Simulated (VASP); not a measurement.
Set up this calculation in VASP 6.6.1, as the native input.

* Task: single point
* Functional: LDA
* Potentials or basis: VASP PAW LDA potentials, release 64 (La, Hg)
* Cutoff: 520 eV
* k mesh: 8 × 8 × 9
* Occupations: fermi-dirac, width 0.08 eV
* Spin: no spin polarisation
* Dipole correction: no
* Further INCAR settings: ALGO = Normal; EDIFF = 1e-07; NBANDS = 24

The structure of LaHg2 lies in POSCAR:

```
LaHg2
1.0
    4.8588383229      0.0000000000      0.0000000000
   -2.4294191615      4.2078774206      0.0000000000
    0.0000000000      0.0000000000      3.6400000000
La Hg
1 2
Direct
    0.0000000000      0.0000000000      0.0000000000
    0.3333333333      0.6666666667      0.5000000000
    0.6666666667      0.3333333333      0.5000000000
```

This cell differs from its parent crystal: equal xx and yy strain of -2 %.

One way to write it, as run:

INCAR

```
ALGO = Normal
EDIFF = 1E-7
ENCUT = 520
ISIF = 2
ISMEAR = -1
LASPH = True
LCHARG = False
LREAL = False
LWAVE = False
NBANDS = 24
NELM = 60
PREC = Accurate
SIGMA = 0.08
```

KPOINTS

```
k-points
0
Gamma
  8 8 9
```

Potentials or basis: VASP PAW LDA potentials, release 64 (La, Hg).

Launch:

```sh
$ cat potpaw_LDA.64/La/POTCAR potpaw_LDA.64/Hg/POTCAR > POTCAR
$ mpirun -np 1 vasp_std > vasp.out
```

Results of the run:

```
Pressure               : 0.8 GPa
Band gap on the k mesh : zero (an odd number of electrons rules out a gap without spin polarisation)
```

Caveat: the cell differs from its parent crystal (equal xx and yy strain of -2 %); spin-orbit coupling is left out, which moves the levels of the heavy elements.

Run time: 47 s on 1 thread of Intel(R) Xeon(R) 6975P-C (Granite Rapids), with other jobs on the host, peak memory 0.22 GiB.
